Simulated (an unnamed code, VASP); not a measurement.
# Two plane-wave programs on GaN

File POSCAR:

```
GaN
1.0
    3.1800000000      0.0000000000      0.0000000000
   -1.5900000000      2.7539607840      0.0000000000
    0.0000000000      0.0000000000      5.1660000000
Ga N
2 2
Direct
    0.3333333333      0.6666666667      0.0000000000
    0.6666666667      0.3333333333      0.5000000000
    0.3333333333      0.6666666667      0.3750000000
    0.6666666667      0.3333333333      0.8750000000
```

Contents of INCAR.step1:

```
SYSTEM = GaN
ALGO     = Normal         ! electronic algorithm
EDIFF    = 1E-4           ! SCF threshold, eV
ENCUT    = 600            ! plane-wave cutoff, eV
GGA      = PE             ! functional
ISMEAR   = 0              ! smearing method
LASPH    = .TRUE.         ! aspherical terms in the spheres
LCHARG   = .FALSE.        ! write CHGCAR
LREAL    = .FALSE.        ! projectors in reciprocal space
LWAVE    = .TRUE.         ! write WAVECAR
NELM     = 100            ! most SCF steps
PREC     = Accurate       ! precision mode
SIGMA    = 0.02           ! smearing width, eV
```

File INCAR.step2:

```
SYSTEM = GaN
ALGO     = Normal         ! electronic algorithm
EDIFF    = 1E-6           ! SCF threshold, eV
EDIFFG   = -0.005         ! ionic threshold
ENCUT    = 600            ! plane-wave cutoff, eV
IBRION   = 2              ! ionic algorithm
ISIF     = 3              ! what is computed and relaxed
ISMEAR   = 0              ! smearing method
ISTART   = 1            
LASPH    = .TRUE.         ! aspherical terms in the spheres
LCHARG   = .FALSE.        ! write CHGCAR
LMIXTAU  = .TRUE.       
LREAL    = .FALSE.        ! projectors in reciprocal space
LWAVE    = .FALSE.        ! write WAVECAR
METAGGA  = R2SCAN         ! meta-GGA
NELM     = 100            ! most SCF steps
NSW      = 100            ! ionic steps
PREC     = Accurate       ! precision mode
SIGMA    = 0.02           ! smearing width, eV
```

KPOINTS

```
k-points
0
G
  12 12 6
  0 0 0
```

Input for the unnamed code:

```yaml
crystal:
  lattice:
    - [3.18, 0.0, 0.0]
    - [-1.59, 2.753960784, 0.0]
    - [0.0, 0.0, 5.166]
  atoms:
    - { symbol: Ga, position: [0.3333333333, 0.6666666667, 0.0] }
    - { symbol: Ga, position: [0.6666666667, 0.3333333333, 0.5] }
    - { symbol: "N", position: [0.3333333333, 0.6666666667, 0.375] }
    - { symbol: "N", position: [0.6666666667, 0.3333333333, 0.875] }
basis:
  ecutwfc: 500
kpoints:
  mp_grid: { grid: [12, 12, 6] }
hamiltonian:
  xc: r2scan
scf:
  occupations: { method: gaussian, width: 0.02 }
output:
  forces: true
  stress: true
  eigenvalues: true
relax:
  adjacent_minimum: "off"
  f_tol: 0.005
  max_steps: 80
  cell: { stress_tol: 0.05 }
```

Alike in both runs: task relaxation of cell and atoms; functional r2SCAN; k mesh 12 × 12 × 6; occupations gaussian, width 0.02 eV; no spin polarisation.

|  | VASP | unnamed code |
| --- | --- | --- |
| version | VASP 6.6.1 | unnamed code |
| potentials or method | VASP PAW PBE potentials, release 64 (Ga_d, N) | scalar-relativistic, plane waves, PAW |
| plane-wave cutoff (eV) | 600 | 500 |
| valence electrons in the cell | 36 | 36 |

The unnamed code gave:

| Property | Result |
| --- | --- |
| gap on the k mesh at the Fermi level, each at its own relaxed structure (eV) | 2.35 |
| relaxed volume (Å³/atom) | 11.37 |
| relaxed length of the cell vector where the two differ most in proportion (Å) | 5.184 |

Question: What did VASP give for the same quantities?

Answer: gap on the k mesh at the Fermi level, each at its own relaxed structure (eV): 2.30; relaxed volume (Å³/atom): 11.44; relaxed length of the cell vector where the two differ most in proportion (Å): 5.195.

VASP's potentials were made for PBE, not for r2SCAN.

Cost of the runs:

- unnamed code: 49 s of wall time on 2 threads of an Arm Neoverse V1, started by `dft run input.yaml --threads 2 --pin off --max-ram 5120MiB --backend cpu --events-out ev --progress --plain --runs-dir out`.

Each run was timed once on a shared host, so it is rough. The unnamed code's time covers its whole relaxation, of 5 steps. The unnamed code was a development build. These times show the scale of the cost.
